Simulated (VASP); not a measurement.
# SiB2O3 in VASP: further runs

The runs below take SiB2O3 through single point, molecular dynamics, with PBE.

Program: VASP 6.6.1. These are calculated values, not measurements. Logs are shortened: lines on timing, memory, paths and dates and some standing lists are left out, and cuts for length are marked.

### Step 1. The cell of the first run

The cell holds an amorphous packing of atoms, 12 atoms: a = 5.375 Å, b = 5.042 Å, c = 4.262 Å, α = 106.79°, β = 97.87°, γ = 102.90°.

### Step 2. Single point, PBE

The input, INCAR:

```
  ALGO = Normal
  EDIFF = 1E-6
  ENCUT = 520
  GGA = PE
  ISIF = 2
  ISMEAR = 1
  LASPH = True
  LCHARG = False
  LREAL = False
  LWAVE = False
  NBANDS = 40
  NELM = 100
  PREC = Accurate
  SIGMA = 0.15
```

The input, KPOINTS:

```
k-points
0
Gamma
  3 3 4
```

The input, POSCAR:

```
SiB2O3
1.0
    5.3138840000     -0.7763340000     -0.2284490000
   -0.4246540000      5.0070280000     -0.4127190000
   -0.5515530000     -0.9468840000      4.1191830000
B Si O
4 2 6
Direct
    0.1817879177      0.3623300180      0.5818298800
    0.5526154711      0.5076474340      0.9528059795
    0.0920326111      0.5553209545      0.1615789507
    0.8293831743      0.3360312179      0.7782424876
    0.8728199071      0.8995011586      0.3338917095
    0.4575669070      0.9066483728      0.5575794307
    0.7906424360      0.9605788792      0.8822081049
    0.2265953459      0.0687587289      0.2872592730
    0.2178616212      0.1342470459      0.7574627240
    0.9609563195      0.6097160295      0.6202324345
    0.4917609457      0.5024573997      0.3546659645
    0.3616203654      0.6994122478      0.9339491677
```

Potentials or basis: VASP PAW PBE potentials, release 64 (B, Si, O).

On the command line:

```bash
$ cat potpaw_PBE.64/B/POTCAR potpaw_PBE.64/Si/POTCAR potpaw_PBE.64/O/POTCAR > POTCAR
$ mpirun -np 1 vasp_std > vasp.out
```

OUTCAR:

```text
EDIFF = 1E-6
   ENCUT = 520
   GGA = PE
   ISIF = 2
   ISMEAR = 1
   LASPH = True
   LREAL = False
   NELM = 100
   PREC = Accurate

 ion  position               nearest neighbor table
   1  0.182  0.362  0.582-   9 1.57   8 1.73  12 1.86  10 1.89   4 2.17   5 2.38
   2  0.553  0.508  0.953-  12 1.57  11 1.79   4 2.01   5 2.32
   3  0.092  0.555  0.162-   4 1.87  12 1.97   5 2.31   6 2.38
   4  0.829  0.336  0.778-  10 1.76   3 1.87   2 2.01   7 2.04   1 2.17   6 2.44   5 2.54
   5  0.873  0.900  0.334-   8 1.96   7 2.04   9 2.23  10 2.24   3 2.31   2 2.32   7 2.38   1 2.38
                             4 2.54   6 2.55  11 2.56   6 3.15
   6  0.458  0.907  0.558-   7 2.02   9 2.02  11 2.03   8 2.04  12 2.21   3 2.38   4 2.44  12 2.49
                             5 2.55   5 3.15
   7  0.791  0.961  0.882-   6 2.02   4 2.04   5 2.04   5 2.38
   8  0.227  0.069  0.287-   1 1.73   9 1.94   5 1.96   6 2.04
   9  0.218  0.134  0.757-   1 1.57   8 1.94   6 2.02   5 2.23
  10  0.961  0.610  0.620-   4 1.76   1 1.89   5 2.24
  11  0.492  0.502  0.355-   2 1.79   6 2.03   5 2.56
  12  0.362  0.699  0.934-   2 1.57   1 1.86   3 1.97   6 2.21   6 2.49

  LATTYP: Found a triclinic cell.
 ALAT       =    12.6460245322
 B/A-ratio  =     0.4250466880
 C/A-ratio  =     0.8767217242
 COS(alpha) =     0.0037624990
 COS(beta)  =     0.5764842304
 COS(gamma) =     0.8072449799

  Lattice vectors:

 A1 = (  10.7546670000,   4.4012440000,  -4.9888000000)
 A2 = (   5.3138840000,  -0.7763340000,  -0.2284490000)
 A3 = (   0.6784520000,   6.9007960000,  -8.6510850000)

Analysis of symmetry for initial positions (statically):
=====================================================================
 Subroutine PRICEL returns:
 Original cell was already a primitive cell.

 Routine SETGRP: Setting up the symmetry group for a
 triclinic supercell.

 Subroutine GETGRP returns: Found  1 space group operations
 (whereof  1 operations were pure point group operations)
 out of a pool of  2 trial point group operations.

The static configuration has the point symmetry C_1 .

Analysis of symmetry for dynamics (positions and initial velocities):
=====================================================================
 Subroutine PRICEL returns:
 Original cell was already a primitive cell.

 Routine SETGRP: Setting up the symmetry group for a
 triclinic supercell.

 Subroutine GETGRP returns: Found  1 space group operations
 (whereof  1 operations were pure point group operations)
 out of a pool of  2 trial point group operations.

The dynamic configuration has the point symmetry C_1 .

 Subroutine INISYM returns: Found  1 space group operations
 (whereof  1 operations are pure point group operations),
 and found     1 'primitive' translations

----------------------------------------------------------------------------------------

                                     Primitive cell

  volume of cell :     105.2640

  direct lattice vectors                    reciprocal lattice vectors
     5.313884000 -0.776334000 -0.228449000     0.192222053  0.018780052  0.030055276
    -0.424654000  5.007028000 -0.412719000     0.032434409  0.206745450  0.051867871
    -0.551553000 -0.946884000  4.119183000     0.013910339  0.021756270  0.249630316

  length of vectors
     5.375150844  5.041923977  4.262448663     0.195461831  0.215606002  0.250962403

  position of ions in fractional coordinates (direct lattice)
     0.181787918  0.362330018  0.581829880
     0.552615471  0.507647434  0.952805979
     0.092032611  0.555320954  0.161578951
     0.829383174  0.336031218  0.778242488
     0.872819907  0.899501159  0.333891710
     0.457566907  0.906648373  0.557579431
     0.790642436  0.960578879  0.882208105
     0.226595346  0.068758729  0.287259273
     0.217861621  0.134247046  0.757462724
     0.960956319  0.609716029  0.620232434
     0.491760946  0.502457400  0.354665965
     0.361620365  0.699412248  0.933949168

  ion indices of the primitive-cell ions
   primitive index   ion index
                 1           1
                 2           2
                 3           3
                 4           4
                 5           5
                 6           6
                 7           7
                 8           8
                 9           9
                10          10
                11          11
                12          12

----------------------------------------------------------------------------------------

 KPOINTS: k-points

Automatic generation of k-mesh.
 Grid dimensions read from file:
 generate k-points for:    3    3    4

 Generating k-lattice:

  Cartesian coordinates                     Fractional coordinates (reciprocal lattice)
     0.064074018  0.006260017  0.010018425     0.333333333  0.000000000  0.000000000
     0.010811470  0.068915150  0.017289290     0.000000000  0.333333333  0.000000000
[... 37 lines left out ...]
   LNONCOLLINEAR =      F non collinear calculations
   LSORBIT =      F    spin-orbit coupling
   LASPH  =      T    aspherical Exc in radial PAW
   ENCUT  =  520.0 eV  38.22 Ry    6.18 a.u.   9.99  9.37  7.93*2*pi/ulx,y,z
   NELM   =    100;   NELMIN=  2; NELMDL= -5     # of ELM steps
   EDIFF  = 0.1E-05   stopping-criterion for ELM
   LREAL  =      F    real-space projection
   EDIFFG = 0.1E-04   stopping-criterion for IOM
   NSW    =      0    number of steps for IOM
   IBRION =     -1    ionic relax: 0-MD 1-quasi-New 2-CG
   NFREE  =      0    steps in history (QN), initial steepest desc. (CG)
   ISIF   =      2    stress and relaxation
   ISYM   =      2    0-nonsym 1-usesym 2-fastsym
   POTIM  = 0.5000    time-step for ionic-motion
   TEBEG  =    0.0;   TEEND  =   0.0 temperature during run
   PSTRESS=    0.0 pullay stress
   NELECT =      56.0000    total number of electrons
   NUPDOWN=      -1.0000    fix difference up-down
   EMIN   =  10.00;   EMAX   =-10.00  energy-range for DOS
   EFERMI =   0.00;   METHOD = LEGACY
   ISMEAR =     1;   SIGMA  =   0.15  broadening in eV -4-tet -1-fermi 0-gaus
   EFERMI_NEDOS =   21; number of points for ismear=-14 and -15
   IALGO  =     38    algorithm
   IMIX   =      4    mixing-type and parameters
     AMIX     =   0.40;   BMIX     =  1.00
     AMIX_MAG =   1.60;   BMIX_MAG =  1.00
  volume/ion in A,a.u.               =       8.77        59.20
  Fermi-wavevector in a.u.,A,eV,Ry     =   1.326511  2.506742 23.941238  1.759631
  Thomas-Fermi vector in A             =   2.455892
   LORBIT       =      0    0 simple, 1 ext, 2 COOP (PROOUT), +10 PAW based schemes
   GGA     = PE    functional components
   LHFCALC =     F    Hartree Fock is set to
   AEXX    =    0.0000 exact exchange contribution
   IVDW    =     0    specifies the selected vdW correction
   LEPSILON=     F    determine dielectric tensor
   LRPA    =     F    only Hartree local field effects (RPA)
 non-spin polarized calculation
 Methfessel and Paxton  Order N= 1 SIGMA  =   0.15
  energy-cutoff  :      520.00
  volume of cell :      105.26
 maximum number of plane-waves:      2853
   NGX = 19   NGY = 19   NGZ = 15

 number of electron      56.0000010 magnetization

 Free energy of the ion-electron system (eV)
  ---------------------------------------------------
  ext. energy  EPLUGINS =         0.00000000
  ---------------------------------------------------
  free energy    TOTEN  =       -65.26186171 eV

  energy without entropy =      -65.25371505  energy(sigma->0) =      -65.25914616

 E-fermi :   6.3837     XC(G=0): -11.5204

 val. band max:        6.3811726879   @ k =  -0.3333  -0.3333   0.2500
 cond. band min:       6.4032380864   @ k =   0.0000   0.3333   0.0000
 fundamental gap:      0.0220653985
 Fermi energy:         6.3837078881

 k-point     1 :       0.0000    0.0000    0.0000
  band No.  band energies     occupation
      1     -15.7413      2.00000
      2     -14.1250      2.00000
      3     -12.6559      2.00000
      4     -12.1967      2.00000
      5     -11.8774      2.00000
      6     -11.5445      2.00000
[... 32 lines left out ...]
     39      13.1363      0.00000
[... 773 lines left out ...]
     39      12.4630      0.00000
     40      13.2032      0.00000

------------------------ aborting loop because EDIFF is reached ----------------------------------------

  FORCE on cell =-STRESS in cart. coord.  units (eV):
  Direction    XX          YY          ZZ          XY          YZ          ZX
  --------------------------------------------------------------------------------------
  -------------------------------------------------------------------------------------
  Total       -5.5613172    -14.0437469     -1.1348551     10.0381210     -1.5971959      3.1719561
  in kB      -84.6463547   -213.7536747    -17.2731295    152.7858102    -24.3102141     48.2789441
  external PRESSURE =    -105.2243863 kB  Pullay stress =       0.0000000 kB

 VOLUME and BASIS-vectors are now :
 -----------------------------------------------------------------------------
  energy-cutoff  :      520.00
  volume of cell :      105.26
      direct lattice vectors                 reciprocal lattice vectors
     5.313884000 -0.776334000 -0.228449000     0.192222053  0.018780052  0.030055276
    -0.424654000  5.007028000 -0.412719000     0.032434409  0.206745450  0.051867871
    -0.551553000 -0.946884000  4.119183000     0.013910339  0.021756270  0.249630316

 POSITION                                       TOTAL-FORCE (eV/Angst)
 -----------------------------------------------------------------------------------
      0.49122      1.12214      2.20559         0.600012     -1.304297      0.478041
      2.19544      1.21059      3.58902        -1.052665     -0.110657      2.868642
      0.16411      2.55606      0.41536        -0.039186     -0.065766     -0.801063
      3.83531      0.30173      2.87756        -0.630499      2.280652      1.417802
      4.07193      3.51007      0.80472         1.722449      0.552117     -1.141482
      1.73891      3.65643      1.81805         0.248280     -0.381954      1.829473
      3.30688      3.36049      3.05691        -2.186371      1.353804      0.400918
      1.01646     -0.10364      1.10313        -1.814935      1.284914     -2.265768
      0.68290     -0.21418      3.01495         0.902481      1.439319      2.672356
      4.50540      1.71955      2.08368         0.417013     -4.051398     -1.548815
      2.20417      1.79822      1.14122        -0.287598      2.667005     -1.462963
      1.10948      2.33690      3.47584         2.121019     -3.663738     -2.447140
 -----------------------------------------------------------------------------------
    total drift:                               -0.000428      0.000459     -0.000832

  FREE ENERGIE OF THE ION-ELECTRON SYSTEM (eV)
  ---------------------------------------------------
  free  energy   TOTEN  =       -65.2618617068 eV

  energy  without entropy=      -65.2537150536  energy(sigma->0) =      -65.25914616
```

Run time: 3.7 min. Hardware: 1 thread of Intel Xeon Platinum 8375C at 2.90GHz (Ice Lake), shared host; peak memory 0.23 GiB.

What came out:

* Free energy: -65.2619 eV
* Pressure: -10.5 GPa
* Largest force: 4.890 eV/Å
* Band gap on the k mesh: zero (band 28 reaches 6.56 eV, above the bottom of band 29 at 6.29 eV)

Forces in eV/Å, atoms in the order of the input:
```
B    0.600 -1.304  0.478
B   -1.053 -0.111  2.869
B   -0.039 -0.066 -0.801
B   -0.630  2.281  1.418
Si   1.722  0.552 -1.141
Si   0.248 -0.382  1.829
O   -2.186  1.354  0.401
O   -1.815  1.285 -2.266
O    0.902  1.439  2.672
O    0.417 -4.051 -1.549
O   -0.288  2.667 -1.463
O    2.121 -3.664 -2.447
```

Caveat: the k points lie up to 0.45 Å⁻¹ apart.

### Step 3. Single point, PBE

The input, INCAR:

```
PREC = Accurate
ENCUT = 520
EDIFF = 1E-7
ISMEAR = 1
SIGMA = 0.15
LREAL = False
LASPH = True
NELM = 100
ALGO = Normal
ISIF = 2
LWAVE = False
LCHARG = False
GGA = PE
NBANDS = 40
```

The input, KPOINTS:

```
regular mesh
0
Gamma
  3 3 4
```

The input, POSCAR:

```
SiB2O3
1.0
    5.3138840000     -0.7763340000     -0.2284490000
   -0.4246540000      5.0070280000     -0.4127190000
   -0.5515530000     -0.9468840000      4.1191830000
B Si O
4 2 6
Direct
    0.1960929144      0.3410781406      0.5804842026
    0.5647688773      0.4792471300      1.0687333584
    0.0929984325      0.5595861537      0.1191642218
    0.8276406644      0.4463525870      0.8718927699
    0.8879349236      0.9027025318      0.3098993979
    0.4615759839      0.9133324825      0.5877258283
    0.6961960285      0.9960296068      0.9243735056
    0.1540517466      0.0653059797      0.2843202126
    0.3205440238      0.2226649914      0.8149283570
    0.9204654079      0.4429623640      0.5230950861
    0.5022820336      0.5980023534      0.3399190474
    0.4049749114      0.5889779521      0.8263011148
```

Potentials or basis: VASP PAW PBE potentials, release 64 (B, Si, O).

On the command line:

```bash
$ cat potpaw_PBE.64/B/POTCAR potpaw_PBE.64/Si/POTCAR potpaw_PBE.64/O/POTCAR > POTCAR
$ mpirun -np 1 vasp_std > vasp.out
```

It used 120 s of CPU time on 1 thread of Intel(R) Xeon(R) Platinum 8375C CPU @ 2.90GHz (Ice Lake) (shared host).

The run converged. Its results:

```yaml
Free_energy: -70.2238 eV
Pressure: 25.0 GPa
Largest_force: 8.944 eV/Å
Band_gap_on_the_k_mesh: zero (band 28 reaches 6.51 eV, above the bottom of band 29 at 6.42 eV)
```

Forces in eV/Å, atoms in the order of the input:
```
B    0.581  0.490  1.313
B   -0.688 -1.350 -8.227
B    2.005  0.470  2.956
B    0.447 -0.336 -1.719
Si  -4.951 -1.012 -2.000
Si  -0.499 -1.230  2.309
O    2.079  1.192  1.097
O    4.588  5.945 -0.952
O    0.398 -8.865  1.123
O    0.803 -2.086  2.712
O   -0.753 -0.520  4.412
O   -4.011  7.301 -3.022
```

Stress tensor (GPa, compression positive):
```
16.39 24.15  1.90
24.15 40.12  0.60
 1.90  0.60 18.59
```

Levels at points of the mesh, in eV from the Fermi level:
| k point | band 24 | band 25 | band 26 | band 27 | band 28 | band 29 | band 30 | band 31 | band 32 | band 33 |
| --- | --- | --- | --- | --- | --- | --- | --- | --- | --- | --- |
| (0.00, 0.00, 0.00) | -2.68 | -1.93 | -1.77 | -1.10 | -0.09 | 0.00 | 1.39 | 2.29 | 2.88 | 3.68 |
| (0.00, 0.00, 0.50) | -3.15 | -2.10 | -1.64 | -1.39 | 0.09 | 0.61 | 0.87 | 1.86 | 2.97 | 3.86 |

Caveat: the k points lie up to 0.45 Å⁻¹ apart.

### Step 4. Single point, PBE

The input, INCAR:

```
PREC = Accurate ; ENCUT = 520
EDIFF = 1E-6 ; ISMEAR = 1
SIGMA = 0.15 ; LREAL = F
LASPH = T ; NELM = 100
ALGO = Normal ; ISIF = 2
LWAVE = F ; LCHARG = F
GGA = PE ; NBANDS = 40
```

KPOINTS is that of step 3.

The input, POSCAR:

```
SiB2O3
1.0
    5.3138840000     -0.7763340000     -0.2284490000
   -0.4246540000      5.0070280000     -0.4127190000
   -0.5515530000     -0.9468840000      4.1191830000
B Si O
4 2 6
Direct
    0.1876268394      0.3295539447      0.5633200415
    0.5903194286      0.4056362315      1.0830671186
    0.1351485514      0.6059793972      0.1662435882
    0.8423485950      0.5431700327      0.9175281329
    0.8660939305      0.8905903377      0.2524053546
    0.4559408596      0.9090873336      0.6433421017
    0.6655474516      1.0529269373      1.0031371761
    0.1435992438      0.1469203064      0.2290250046
    0.3946113326      0.1793938855      0.9184366971
    0.8941393007      0.2611766778      0.5018589381
    0.5391918456      0.6728075370      0.3337929613
    0.3596961550      0.5901918772      0.6692508267
```

On the command line:

```bash
$ cat potpaw_PBE.64/B/POTCAR potpaw_PBE.64/Si/POTCAR potpaw_PBE.64/O/POTCAR > POTCAR
$ mpirun -np 1 vasp_std > vasp.out
```

Run time: 2.3 min. Hardware: 1 thread of Intel Xeon Platinum 8375C at 2.90GHz (Ice Lake), shared host; peak memory 0.24 GiB.

It converged, with:

* Free energy: -69.8727 eV
* Pressure: 32.2 GPa
* Largest force: 12.690 eV/Å
* Band gap on the k mesh: zero (band 28 reaches 6.40 eV, above the bottom of band 29 at 6.28 eV)

Forces on the atoms (eV/Å):
```
B   -2.192  0.558 -1.506
B    3.019  2.139  0.083
B   -1.815  2.222  0.346
B    2.206 -3.298 -0.493
Si  -0.047  4.045 -1.992
Si  -1.906 -1.563 -0.294
O    8.055 -6.599  1.312
O    2.056 -1.894  1.328
O   -9.527  5.698 -6.150
O   -1.476  1.177  6.748
O    5.516  0.844 -4.881
O   -3.889 -3.327  5.499
```

Stress tensor (GPa, compression positive):
```
 43.54  -3.24 -13.91
 -3.24  23.16  -4.63
-13.91  -4.63  29.81
```

Levels at points of the mesh, in eV from the Fermi level:
```csv
k point,band 25,band 26,band 27,band 28,band 29,band 30,band 31,band 32
"(0.00, 0.00, 0.00)",-1.79,-1.28,-0.89,0.06,0.61,1.41,2.16,2.95
"(0.00, 0.00, 0.50)",-1.99,-1.55,-1.10,0.09,0.60,2.18,3.04,3.33
```

Caveat: the k points lie up to 0.45 Å⁻¹ apart.

### Step 5. Molecular dynamics, PBE

The input, INCAR:

```
  ALGO = Normal
  ANDERSEN_PROB = 0.0
  EDIFF = 1E-5
  ENCUT = 520
  GGA = PE
  IBRION = 0
  ISIF = 2
  ISMEAR = 1
  ISYM = 0
  LASPH = True
  LCHARG = False
  LREAL = False
  LWAVE = False
  MDALGO = 1
  NELM = 100
  NELMIN = 4
  NSW = 40
  POTIM = 1.0
  PREC = Accurate
  RANDOM_SEED = 881307 0 0
  SIGMA = 0.15
  TEBEG = 100.0
  TEEND = 100.0
```

The input, KPOINTS:

```
k-points
0
Gamma
  3 3 4
```

The input, POSCAR:

```
SiB2O3
1.0
    5.3138840000     -0.7763340000     -0.2284490000
   -0.4246540000      5.0070280000     -0.4127190000
   -0.5515530000     -0.9468840000      4.1191830000
B Si O
4 2 6
Direct
    0.1856650000      0.3834020000      0.5832980000
    0.5478510000      0.5004790000      0.9284250000
    0.0948440000      0.5514260000      0.1925850000
    0.8242500000      0.3008690000      0.7337170000
    0.8716490000      0.8990970000      0.3369490000
    0.4592940000      0.9017090000      0.5541260000
    0.8384120000      0.9552470000      0.8555430000
    0.2497760000      0.0777480000      0.2278600000
    0.1753420000      0.0838100000      0.7979070000
    0.9854720000      0.6683680000      0.6661470000
    0.4846560000      0.4571800000      0.3621800000
    0.3169710000      0.7591930000      0.9514520000
```

On the command line:

```bash
$ cat potpaw_PBE.64/B/POTCAR potpaw_PBE.64/Si/POTCAR potpaw_PBE.64/O/POTCAR > POTCAR
$ mpirun -np 1 vasp_std > vasp.out
```

Run time: 20 min. Hardware: 1 thread of Intel Xeon Platinum 8375C at 2.90GHz (Ice Lake), shared host; peak memory 0.31 GiB.

Step by step:
```tsv
step	potential energy change (eV)	largest force (eV/Å)	pressure (GPa)	volume (Å³)	temperature (K)
1	0.0000	8.9000	0.87	105.26	117
2	-0.1905	8.7779	0.39	105.26	250
3	-0.5683	8.6397	-0.52	105.26	516
4	-1.1246	8.6338	-1.84	105.26	906
5	-1.8447	8.5855	-3.44	105.26	1412
6	-2.7077	8.4777	-5.26	105.26	2018
7	-3.6859	8.3039	-7.09	105.26	2704
8	-4.7475	8.0578	-8.86	105.26	3449
9	-5.8592	7.7446	-10.35	105.26	4230
10	-6.9900	7.3586	-11.47	105.26	5024
11	-8.1073	6.8718	-11.98	105.26	5807
12	-9.1705	6.2618	-11.86	105.26	6553
13	-10.1382	5.5152	-11.00	105.26	7233
14	-10.9812	4.6962	-9.16	105.26	7825
15	-11.6850	5.1031	-6.53	105.26	8319
16	-12.2331	6.1625	-3.07	105.26	8705
17	-12.6269	7.2011	1.18	105.26	8983
18	-12.9054	8.3267	5.91	105.26	9183
19	-13.1459	10.6461	10.53	105.26	9356
20	-13.4341	12.0031	14.85	105.26	9560
21	-13.7959	12.0217	18.69	105.26	9811
22	-14.1690	10.9916	22.07	105.26	10069
23	-14.4669	10.0051	25.24	105.26	10275
24	-14.6506	9.9507	28.27	105.26	10407
25	-14.7773	12.1554	31.04	105.26	10499
26	-14.9188	12.3921	33.14	105.26	10599
27	-15.0818	10.9181	34.67	105.26	10711
28	-15.2218	10.2931	35.60	105.26	10809
29	-15.3174	11.2982	36.12	105.26	10878
30	-15.3961	11.7692	36.15	105.26	10935
31	-15.4923	11.4012	35.68	105.26	11003
32	-15.5943	11.0968	34.77	105.26	11071
33	-15.6407	12.6241	33.65	105.26	11100
34	-15.5494	13.5222	32.54	105.26	11034
35	-15.2751	13.8204	31.57	105.26	10843
36	-14.8633	13.5510	30.79	105.26	10559
37	-14.4386	14.6815	29.80	105.26	10269
38	-14.1581	16.0027	28.38	105.26	10078
39	-14.1380	16.1046	26.46	105.26	10065
40	-14.3907	15.0843	24.04	105.26	10238
```

Caveat: the k points lie up to 0.45 Å⁻¹ apart.
